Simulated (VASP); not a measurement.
# ZnSnP2 (I-42d) in VASP: a series of runs

Runs on ZnSnP2. Level: r2SCAN. Tasks: single point.

All numbers are computed with VASP 6.6.1; they aren't measurements. Logs are shortened: lines on timing, memory, paths and dates and some standing lists are left out, and cuts for length are marked.

## 1. The cell of the first run

The structure is tetragonal, space group I-42d (No. 122). Conventional cell: a = 5.706 Å, b = 5.706 Å, c = 11.439 Å, α = 90.00°, β = 90.00°, γ = 90.00°. Zn (site symmetry -4) has 4 P at 2.40 Å within 3.2 Å. Within 3.4 Å of Sn (site symmetry -4) lie 4 P at 2.55 Å. P (site symmetry 2) has 2 Zn at 2.40 Å and 2 Sn at 2.55 Å within 3.2 Å.

## 2. Single point, r2SCAN (23.28 Å³/atom)

Contents of POSCAR:

```
ZnSnP2
1.0
   -2.8531832071      2.8531832071      5.7196479091
    2.8531832071     -2.8531832071      5.7196479091
    2.8531832071      2.8531832071     -5.7196479091
Zn Sn P
2 2 4
Direct
    0.7500000000      0.2500000000      0.5000000000
    0.0000000000      0.0000000000      0.0000000000
    0.2500000000      0.7500000000      0.5000000000
    0.5000000000      0.5000000000      0.0000000000
    0.3750000000      0.3532624373      0.4782624373
    0.6467375627      0.1250000000      0.0217375627
    0.1032624373      0.6250000000      0.9782624373
    0.8750000000      0.8967375627      0.5217375627
```

Contents of INCAR.step1:

```
ALGO = Normal ; EDIFF = 1E-5
ENCUT = 550 ; GGA = PE
GGA_COMPAT = F ; ISMEAR = 0
LASPH = T ; LCHARG = F
LREAL = F ; LWAVE = T
NBANDS = 46 ; NELM = 120
PREC = Accurate ; SIGMA = 0.01
```

Contents of INCAR.step2:

```
ALGO = Normal ; EDIFF = 1E-6
ENCUT = 550 ; GGA_COMPAT = F
ISIF = 2 ; ISMEAR = 0
ISTART = 1 ; LASPH = T
LCHARG = F ; LMIXTAU = T
LREAL = F ; LWAVE = F
METAGGA = R2SCAN ; NBANDS = 46
NELM = 120 ; PREC = Accurate
SIGMA = 0.01
```

Contents of KPOINTS:

```
k-points
0
Gamma
  6 6 6
```

Potentials or basis: VASP PAW PBE potentials, release 64 (Zn, Sn_d, P).

Started as:

```sh
$ cat potpaw_PBE.64/Zn/POTCAR potpaw_PBE.64/Sn_d/POTCAR potpaw_PBE.64/P/POTCAR > POTCAR
$ cp INCAR.step1 INCAR
$ mpirun -np 1 vasp_std > vasp.out
$ cp INCAR.step2 INCAR
$ mpirun -np 1 vasp_std > vasp.out
```

OUTCAR:

```text
EDIFF = 1E-6
   ENCUT = 550
   ISIF = 2
   ISMEAR = 0
   ISTART = 1
   LASPH = T
   LREAL = F
   METAGGA = R2SCAN
   NELM = 120
   PREC = Accurate

 ion  position               nearest neighbor table
   1  0.750  0.250  0.500-   5 2.40   6 2.40   7 2.40   8 2.40
   2  0.000  0.000  0.000-   5 2.40   6 2.40   7 2.40   8 2.40
   3  0.250  0.750  0.500-   5 2.55   8 2.55   7 2.55   6 2.55
   4  0.500  0.500  0.000-   6 2.55   7 2.55   5 2.55   8 2.55
   5  0.375  0.353  0.478-   1 2.40   2 2.40   4 2.55   3 2.55
   6  0.647  0.125  0.022-   1 2.40   2 2.40   4 2.55   3 2.55
   7  0.103  0.625  0.978-   1 2.40   2 2.40   3 2.55   4 2.55
   8  0.875  0.897  0.522-   1 2.40   2 2.40   3 2.55   4 2.55

  LATTYP: Found a body centered tetragonal cell.
 ALAT       =     5.7063664142
 C/A-ratio  =     2.0046549744

  Lattice vectors:

 A1 = (  -2.8531832071,   2.8531832071,   5.7196479091)
 A2 = (   2.8531832071,  -2.8531832071,   5.7196479091)
 A3 = (   2.8531832071,   2.8531832071,  -5.7196479091)

Analysis of symmetry for initial positions (statically):
=====================================================================
 Subroutine PRICEL returns:
 Original cell was already a primitive cell.

 Routine SETGRP: Setting up the symmetry group for a
 body centered tetragonal supercell.

 Subroutine GETGRP returns: Found  8 space group operations
 (whereof  4 operations were pure point group operations)
 out of a pool of 16 trial point group operations.

The static configuration has the point symmetry S_4 .
 The point group associated with its full space group is D_2d.

Analysis of symmetry for dynamics (positions and initial velocities):
=====================================================================
 Subroutine PRICEL returns:
 Original cell was already a primitive cell.

 Routine SETGRP: Setting up the symmetry group for a
 body centered tetragonal supercell.

 Subroutine GETGRP returns: Found  8 space group operations
 (whereof  4 operations were pure point group operations)
 out of a pool of 16 trial point group operations.

The dynamic configuration has the point symmetry S_4 .
 The point group associated with its full space group is D_2d.

 Subroutine INISYM returns: Found  8 space group operations
 (whereof  4 operations are pure point group operations),
 and found     1 'primitive' translations

----------------------------------------------------------------------------------------

                                     Primitive cell

  volume of cell :     186.2467

  direct lattice vectors                    reciprocal lattice vectors
    -2.853183207  2.853183207  5.719647909     0.000000000  0.175242865  0.087417968
     2.853183207 -2.853183207  5.719647909     0.175242865  0.000000000  0.087417968
     2.853183207  2.853183207 -5.719647909     0.175242865  0.175242865  0.000000000

  length of vectors
     6.999691495  6.999691495  6.999691495     0.195836572  0.195836572  0.247830837

  position of ions in fractional coordinates (direct lattice)
     0.750000000  0.250000000  0.500000000
     0.000000000  0.000000000  0.000000000
     0.250000000  0.750000000  0.500000000
     0.500000000  0.500000000  0.000000000
     0.375000000  0.353262437  0.478262437
     0.646737563  0.125000000  0.021737563
     0.103262437  0.625000000  0.978262437
     0.875000000  0.896737563  0.521737563

  ion indices of the primitive-cell ions
   primitive index   ion index
                 1           1
                 2           2
                 3           3
                 4           4
                 5           5
                 6           6
                 7           7
                 8           8

----------------------------------------------------------------------------------------

 KPOINTS: k-points

Automatic generation of k-mesh.
 Grid dimensions read from file:
 generate k-points for:    6    6    6

 Generating k-lattice:

  Cartesian coordinates                     Fractional coordinates (reciprocal lattice)
     0.000000000  0.029207144  0.014569661     0.166666667  0.000000000  0.000000000
     0.029207144  0.000000000  0.014569661     0.000000000  0.166666667  0.000000000
     0.029207144  0.029207144  0.000000000     0.000000000  0.000000000  0.166666667

  Length of vectors
     0.032639429  0.032639429  0.041305139

  Shift w.r.t. Gamma in fractional coordinates (k-lattice)
     0.000000000  0.000000000  0.000000000

 Subroutine IBZKPT returns following result:
 ===========================================

 Found     30 irreducible k-points:

 Following reciprocal coordinates:
            Coordinates               Weight
  0.000000  0.000000  0.000000      1.000000
  0.166667  0.000000  0.000000      8.000000
  0.333333  0.000000  0.000000      8.000000
  0.500000  0.000000 -0.000000      4.000000
  0.166667  0.166667  0.000000      8.000000
  0.333333  0.166667 -0.000000     16.000000
[... 16 lines left out ...]
 -0.333333 -0.333333  0.166667      8.000000
 -0.166667 -0.333333  0.166667      8.000000
 [... further k-points ...]
   k-points           NKPTS =     30   k-points in BZ     NKDIM =     30   number of bands    NBANDS=     46
   number of dos      NEDOS =    301   number of ions     NIONS =      8
   total plane-waves  NPLWV = 157464
   dimension x,y,z NGX =    54 NGY =   54 NGZ =   54
   dimension x,y,z NGXF=   108 NGYF=  108 NGZF=  108
   ions per type =               2   2   4
   NGX,Y,Z   is equivalent  to a cutoff of  12.83, 12.83, 12.83 a.u.
   NGXF,Y,Z  is equivalent  to a cutoff of  25.65, 25.65, 25.65 a.u.
 SYSTEM =  unknown system
   PREC   = accura    normal or accurate (medium, high low for compatibility)
   ISTART =      1    job   : 0-new  1-cont  2-samecut
   ICHARG =      0    charge: 1-file 2-atom 10-const
   ISPIN  =      1    spin polarized calculation?
   LNONCOLLINEAR =      F non collinear calculations
   LSORBIT =      F    spin-orbit coupling
   LASPH  =      T    aspherical Exc in radial PAW
   ENCUT  =  550.0 eV  40.42 Ry    6.36 a.u.  13.38 13.38 13.38*2*pi/ulx,y,z
   NELM   =    120;   NELMIN=  2; NELMDL=  0     # of ELM steps
   EDIFF  = 0.1E-05   stopping-criterion for ELM
   LREAL  =      F    real-space projection
   EDIFFG = 0.1E-04   stopping-criterion for IOM
   NSW    =      0    number of steps for IOM
   IBRION =     -1    ionic relax: 0-MD 1-quasi-New 2-CG
   NFREE  =      0    steps in history (QN), initial steepest desc. (CG)
   ISIF   =      2    stress and relaxation
   ISYM   =      2    0-nonsym 1-usesym 2-fastsym
   POTIM  = 0.5000    time-step for ionic-motion
   TEBEG  =    0.0;   TEEND  =   0.0 temperature during run
   PSTRESS=    0.0 pullay stress
   NELECT =      72.0000    total number of electrons
   NUPDOWN=      -1.0000    fix difference up-down
   EMIN   =  10.00;   EMAX   =-10.00  energy-range for DOS
   EFERMI =   0.00;   METHOD = LEGACY
   ISMEAR =     0;   SIGMA  =   0.01  broadening in eV -4-tet -1-fermi 0-gaus
   EFERMI_NEDOS =   21; number of points for ismear=-14 and -15
   IALGO  =     38    algorithm
   IMIX   =      4    mixing-type and parameters
     AMIX     =   0.40;   BMIX     =  1.00
     AMIX_MAG =   1.60;   BMIX_MAG =  1.00
  volume/ion in A,a.u.               =      23.28       157.11
  Fermi-wavevector in a.u.,A,eV,Ry     =   1.192585  2.253659 19.351019  1.422260
  Thomas-Fermi vector in A             =   2.328620
   LORBIT       =      0    0 simple, 1 ext, 2 COOP (PROOUT), +10 PAW based schemes
   METAGGA = R2SCAN    functional components
   LHFCALC =     F    Hartree Fock is set to
   AEXX    =    0.0000 exact exchange contribution
   IVDW    =     0    specifies the selected vdW correction
   LEPSILON=     F    determine dielectric tensor
   LRPA    =     F    only Hartree local field effects (RPA)
 non-spin polarized calculation
 Gauss-broadening in eV      SIGMA  =   0.01
  energy-cutoff  :      550.00
  volume of cell :      186.25
 maximum number of plane-waves:      5481
 NGX is ok and might be reduce to    54

 number of electron      72.0000018 magnetization

 Free energy of the ion-electron system (eV)
  ---------------------------------------------------
  ext. energy  EPLUGINS =         0.00000000
  ---------------------------------------------------
  free energy    TOTEN  =      -105.34326139 eV

  energy without entropy =     -105.34326139  energy(sigma->0) =     -105.34326139

 E-fermi :   4.3183     XC(G=0): -10.0388

 val. band max:        4.2008394144   @ k =   0.0000   0.0000   0.0000
 cond. band min:       5.2855056690   @ k =   0.0000   0.0000   0.0000
 fundamental gap:      1.0846662547
 Fermi energy:         4.3183037043

 k-point     1 :       0.0000    0.0000    0.0000
  band No.  band energies     occupation
      1     -17.9849      2.00000
      2     -17.9849      2.00000
      3     -17.9846      2.00000
      4     -17.9654      2.00000
      5     -17.9542      2.00000
      6     -17.9542      2.00000
[... 38 lines left out ...]
     45       9.2781      0.00000
     46       9.3665      0.00000

 k-point     2 :       0.1667    0.0000    0.0000
  band No.  band energies     occupation
      1     -17.9866      2.00000
      2     -17.9838      2.00000
      3     -17.9830      2.00000
      4     -17.9660      2.00000
      5     -17.9562      2.00000
      6     -17.9532      2.00000
[... 38 lines left out ...]
     45       9.0597      0.00000
     46       9.6132      0.00000

 k-point     3 :       0.3333    0.0000    0.0000
  band No.  band energies     occupation
      1     -17.9881      2.00000
      2     -17.9830      2.00000
      3     -17.9801      2.00000
      4     -17.9666      2.00000
      5     -17.9609      2.00000
      6     -17.9515      2.00000
[... 1018 lines left out ...]
     45       9.4679      0.00000
     46       9.7938      0.00000

 k-point    24 :      -0.1667   -0.3333    0.1667
  band No.  band energies     occupation
      1     -17.9882      2.00000
      2     -17.9865      2.00000
      3     -17.9815      2.00000
      4     -17.9681      2.00000
      5     -17.9534      2.00000
      6     -17.9508      2.00000
[... 38 lines left out ...]
     45       8.9346      0.00000
     46       9.4075      0.00000

 [... further k-points ...]

------------------------ aborting loop because EDIFF is reached ----------------------------------------

  FORCE on cell =-STRESS in cart. coord.  units (eV):
  Direction    XX          YY          ZZ          XY          YZ          ZX
  --------------------------------------------------------------------------------------
  -------------------------------------------------------------------------------------
  Total       -2.5784787     -2.5784787     -2.5590489      0.0000000      0.0000000     -0.0000000
  in kB      -22.1812253    -22.1812253    -22.0140810      0.0000000      0.0000000     -0.0000000
  external PRESSURE =     -22.1255105 kB  Pullay stress =       0.0000000 kB

 VOLUME and BASIS-vectors are now :
 -----------------------------------------------------------------------------
  energy-cutoff  :      550.00
  volume of cell :      186.25
      direct lattice vectors                 reciprocal lattice vectors
    -2.853183207  2.853183207  5.719647909     0.000000000  0.175242865  0.087417968
     2.853183207 -2.853183207  5.719647909     0.175242865  0.000000000  0.087417968
     2.853183207  2.853183207 -5.719647909     0.175242865  0.175242865  0.000000000

 POSITION                                       TOTAL-FORCE (eV/Angst)
 -----------------------------------------------------------------------------------
     -0.00000      2.85318      2.85982         0.000000     -0.000000      0.000000
      0.00000      0.00000      0.00000         0.000000      0.000000      0.000000
      2.85318     -0.00000      2.85982         0.000000      0.000000     -0.000000
      0.00000      0.00000      5.71965        -0.000000     -0.000000     -0.000000
      1.30255      1.42659      1.42991         0.083776      0.000000      0.000000
     -1.42659      1.55063      4.28974        -0.000000     -0.083776     -0.000000
      4.27977      1.30255     -1.42991         0.000000      0.083776      0.000000
      1.55063      1.42659      7.14956        -0.083776     -0.000000     -0.000000
 -----------------------------------------------------------------------------------
    total drift:                               -0.000002     -0.000002     -0.000001

  FREE ENERGIE OF THE ION-ELECTRON SYSTEM (eV)
  ---------------------------------------------------
  free  energy   TOTEN  =      -105.3432613932 eV

  energy  without entropy=     -105.3432613932  energy(sigma->0) =     -105.34326139
```

It took 44 min on 1 thread of Oxide Virtual Turin-like, shared host; peak memory 0.56 GiB.

Results:

```
Free energy            : -105.3433 eV
Pressure               : -2.2 GPa
Largest force          : 0.084 eV/Å
Band gap on the k mesh : 1.08 eV
```

Forces in eV/Å, atoms in the order of the input:
```
Zn   0.000  0.000  0.000
Zn   0.000  0.000  0.000
Sn   0.000  0.000  0.000
Sn   0.000  0.000  0.000
P    0.084  0.000  0.000
P    0.000 -0.084  0.000
P    0.000  0.084  0.000
P   -0.084  0.000  0.000
```

Levels at points of the mesh, in eV from the valence-band top:
| k point | band 33 | band 34 | band 35 | band 36 | band 37 | band 38 | band 39 | band 40 |
| --- | --- | --- | --- | --- | --- | --- | --- | --- |
| (0.00, 0.00, 0.00) | -2.48 | 0.00 | 0.00 | 0.00 | 1.08 | 1.70 | 1.89 | 3.63 |
| (0.50, 0.00, 0.00) | -2.23 | -1.85 | -1.45 | -0.95 | 2.69 | 2.86 | 3.06 | 4.03 |
| (0.50, 0.50, 0.00) | -1.08 | -1.08 | -0.79 | -0.79 | 1.37 | 1.37 | 3.18 | 3.18 |
| (0.50, 0.50, 0.50) | -1.68 | -1.68 | -1.35 | -1.35 | 1.63 | 1.63 | 1.69 | 1.69 |

Caveat: the PAW data sets were made with another functional, which shifts forces and pressure a little; spin-orbit coupling is left out, which moves the levels of the heavy elements.

## 3. Single point, r2SCAN (23.96 Å³/atom)

This run uses another cell than the first one, of 23.96 Å³/atom.

POSCAR, as its differences from that of step 2:

```diff
@@ -2,5 +2,5 @@
 1.0
-   -2.8531832071      2.8531832071      5.7196479091
-    2.8531832071     -2.8531832071      5.7196479091
-    2.8531832071      2.8531832071     -5.7196479091
+   -2.8806193441      2.8806193441      5.7746478976
+    2.8806193441     -2.8806193441      5.7746478976
+    2.8806193441      2.8806193441     -5.7746478976
 Zn Sn P
```

Contents of INCAR.step1:

```
PREC = Accurate ; ENCUT = 550
ISMEAR = 0 ; SIGMA = 0.01
LREAL = False ; LASPH = True
NELM = 120 ; NBANDS = 46
GGA = PE ; ALGO = Normal
EDIFF = 1E-5 ; LWAVE = True
LCHARG = False ; GGA_COMPAT = False
```

Contents of INCAR.step2:

```
PREC = Accurate ; ENCUT = 550
EDIFF = 1E-6 ; ISMEAR = 0
SIGMA = 0.01 ; LREAL = False
LASPH = True ; NELM = 120
ALGO = Normal ; ISIF = 2
LWAVE = False ; LCHARG = False
METAGGA = R2SCAN ; LMIXTAU = True
NBANDS = 46 ; ISTART = 1
GGA_COMPAT = False
```

Contents of KPOINTS:

```
regular mesh
0
Gamma
  6 6 6
```

Potentials or basis: VASP PAW PBE potentials, release 64 (Zn, Sn_d, P).

Started as:

```sh
$ cat potpaw_PBE.64/Zn/POTCAR potpaw_PBE.64/Sn_d/POTCAR potpaw_PBE.64/P/POTCAR > POTCAR
$ cp INCAR.step1 INCAR
$ mpirun -np 1 vasp_std > vasp.out
$ cp INCAR.step2 INCAR
$ mpirun -np 1 vasp_std > vasp.out
```

Wall time 35 min (1 thread of Oxide Virtual Turin-like, shared host); peak memory 0.55 GiB.

The run converged. Its results:

* Free energy: -105.2384 eV
* Pressure: -4.0 GPa
* Largest force: 0.140 eV/Å
* Band gap on the k mesh: 0.92 eV

Forces on the atoms (eV/Å):
```
Zn   0.000  0.000  0.000
Zn   0.000  0.000  0.000
Sn   0.000  0.000  0.000
Sn   0.000  0.000  0.000
P    0.140  0.000  0.000
P    0.000 -0.140  0.000
P    0.000  0.140  0.000
P   -0.140  0.000  0.000
```

Levels at points of the mesh, in eV from the valence-band top:
```tsv
k point	band 34	band 35	band 36	band 37	band 38	band 39
(0.00, 0.00, 0.00)	0.00	0.00	0.00	0.92	1.75	1.88
(0.50, 0.00, 0.00)	-1.77	-1.39	-0.91	2.58	2.79	3.05
(0.50, 0.50, 0.00)	-1.04	-0.75	-0.75	1.29	1.29	3.14
(0.50, 0.50, 0.50)	-1.62	-1.28	-1.28	1.62	1.62	1.74
```

Caveat: the cell stands under tension; the PAW data sets were made with another functional, which shifts forces and pressure a little; spin-orbit coupling is left out, which moves the levels of the heavy elements.

## 4. Single point, r2SCAN (21.25 Å³/atom)

This run uses another cell than the first one, of 21.25 Å³/atom.

POSCAR, as its differences from that of step 3:

```diff
@@ -2,5 +2,5 @@
 1.0
-   -2.8806193441      2.8806193441      5.7746478976
-    2.8806193441     -2.8806193441      5.7746478976
-    2.8806193441      2.8806193441     -5.7746478976
+   -2.7675355115      2.7675355115      5.5479538299
+    2.7675355115     -2.7675355115      5.5479538299
+    2.7675355115      2.7675355115     -5.5479538299
 Zn Sn P
```

Contents of INCAR.step1:

```
  ALGO = Normal
  EDIFF = 1E-5
  ENCUT = 550
  GGA = PE
  GGA_COMPAT = F
  ISMEAR = 0
  LASPH = T
  LCHARG = F
  LREAL = F
  LWAVE = T
  NBANDS = 46
  NELM = 120
  PREC = Accurate
  SIGMA = 0.01
```

Contents of INCAR.step2:

```
  ALGO = Normal
  EDIFF = 1E-6
  ENCUT = 550
  GGA_COMPAT = F
  ISIF = 2
  ISMEAR = 0
  ISTART = 1
  LASPH = T
  LCHARG = F
  LMIXTAU = T
  LREAL = F
  LWAVE = F
  METAGGA = R2SCAN
  NBANDS = 46
  NELM = 120
  PREC = Accurate
  SIGMA = 0.01
```

Contents of KPOINTS:

```
k-points
0
Gamma
  6 6 6
```

Started as:

```sh
$ cat potpaw_PBE.64/Zn/POTCAR potpaw_PBE.64/Sn_d/POTCAR potpaw_PBE.64/P/POTCAR > POTCAR
$ cp INCAR.step1 INCAR
$ mpirun -np 1 vasp_std > vasp.out
$ cp INCAR.step2 INCAR
$ mpirun -np 1 vasp_std > vasp.out
```

Wall time 32 min (1 thread of Oxide Virtual Turin-like, shared host); peak memory 0.52 GiB.

It converged, with:

```yaml
Free_energy: -105.2170 eV
Pressure: 5.3 GPa
Largest_force: 0.148 eV/Å
Band_gap_on_the_k_mesh: 1.51 eV (least direct gap 1.52 eV)
```

Forces on the atoms (eV/Å):
```
Zn   0.000  0.000  0.000
Zn   0.000  0.000  0.000
Sn   0.000  0.000  0.000
Sn   0.000  0.000  0.000
P   -0.148  0.000  0.000
P    0.000  0.148  0.000
P    0.000 -0.148  0.000
P    0.148  0.000  0.000
```

Levels at points of the mesh, in eV from the valence-band top:
| k point | band 32 | band 33 | band 34 | band 35 | band 36 | band 37 | band 38 | band 39 | band 40 | band 41 |
| --- | --- | --- | --- | --- | --- | --- | --- | --- | --- | --- |
| (0.00, 0.00, 0.00) | -2.83 | -2.83 | -0.01 | 0.00 | 0.00 | 1.52 | 1.62 | 1.89 | 3.66 | 3.66 |
| (0.50, 0.00, 0.00) | -2.67 | -2.50 | -2.13 | -1.65 | -1.10 | 3.03 | 3.03 | 3.11 | 4.03 | 4.19 |
| (0.50, 0.50, 0.00) | -1.72 | -1.22 | -1.22 | -0.92 | -0.92 | 1.62 | 1.62 | 3.27 | 3.27 | 4.60 |
| (0.50, 0.50, 0.50) | -2.85 | -1.89 | -1.89 | -1.58 | -1.58 | 1.51 | 1.51 | 1.63 | 1.63 | 2.50 |

Caveat: the cell stands under pressure; the PAW data sets were made with another functional, which shifts forces and pressure a little; spin-orbit coupling is left out, which moves the levels of the heavy elements. A k mesh can miss the band edges.

(Continued in part 2 of 2.)
